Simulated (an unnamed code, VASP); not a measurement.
## Two plane-wave programs on Cr

```
CELL_PARAMETERS angstrom
-1.40716 1.40716 1.40716
1.40716 -1.40716 1.40716
1.40716 1.40716 -1.40716
ATOMIC_POSITIONS crystal
Cr 0.00000 0.00000 0.00000
```

Alike in both runs: functional PBEsol; k mesh 28 × 28 × 28; occupations gaussian, width 0.1 eV; no spin polarisation.

The unnamed code relaxed the structure, and its values are those at the end. VASP's run is a single point on that final structure, the one shown.

|  | VASP | unnamed code |
| --- | --- | --- |
| version | VASP 6.6.1 | unnamed code |
| potentials or method | VASP PAW PBE potentials, release 64 (Cr_pv) | scalar-relativistic, plane waves, PAW |
| plane-wave cutoff (eV) | 520 | 420 |
| valence electrons in the cell | 12 | 14 |

The unnamed code gave:

- gap on the k mesh at the Fermi level (eV): none
- pressure (GPa): 0.0

Problem. Which values does VASP return?

Solution. gap on the k mesh at the Fermi level (eV): none; pressure (GPa): -0.6.

VASP's potentials were made for PBE, not for PBEsol. A gap of «none» marks a metal or a gap that the smearing closes. The functional is the same, so the differences come from potentials, cutoffs and numerics. VASP's potentials hold 12 valence electrons a cell and the unnamed code's 14, so a difference there can come from the potentials and not from the codes.
